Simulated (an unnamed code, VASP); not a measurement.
## One calculation of TeP2, two programs

```
CELL_PARAMETERS angstrom
4.47237 0.00000 -0.00077
0.00000 8.72102 0.00000
-0.07557 0.00000 5.09634
ATOMIC_POSITIONS crystal
Te 0.48792 0.49758 0.49928
Te 0.51208 0.99758 0.50072
P 0.21258 0.16773 0.79740
P 0.78480 0.66875 0.80371
P 0.21520 0.16875 0.19629
P 0.78742 0.66773 0.20260
```

Change from the starting cell: the structure that the rattled cell fell into.

Alike in both runs: functional PBE; k mesh 8 × 4 × 8; occupations gaussian, width 0.02 eV; no spin polarisation.

The unnamed code relaxed the structure, and its values are those at the end. VASP's run is a single point on that final structure, the one shown.

```csv
,VASP,unnamed code
version,VASP 6.6.1,unnamed code
potentials or method,"VASP PAW PBE potentials, release 64 (Te, P), cutoff 520 eV","scalar-relativistic, plane waves, PAW"
valence electrons in the cell,32,52
```

|  | VASP | unnamed code | unnamed code less VASP |
| --- | --- | --- | --- |
| gap on the k mesh at the Fermi level (eV) | 0.29 | 0.30 | +0.004 |
| least direct gap on the mesh (eV) | 0.84 | 0.85 | +0.006 |
| pressure (GPa) | -0.1 | 0.0 | +0.08 |
| rms of the force components (eV/Å) | 0.028 | 0.004 | -0.0248 |

VASP's potentials hold 32 valence electrons a cell and the unnamed code's 52, so a difference there can come from the potentials and not from the codes.

Spin-orbit coupling is off throughout.

How long it took:

|  | unnamed code | VASP |
| --- | --- | --- |
| wall time | 6.3 min | not given |
| run on | 1 thread | 1 core |
| processor | Arm Neoverse V1 | AMD EPYC 7R43 (Zen 3) |
| launch command | `dft run input.yaml --threads 1 --pin off --max-ram 2048MiB --backend cpu --events-out ev --progress --plain --runs-dir out` | `mpirun -np 1 vasp_std > vasp.out` |

Each time is that of a single run on a shared host, so it is rough. The unnamed code's time covers its whole relaxation, of 5 steps. The unnamed code was a development build. These times show the scale of the cost.
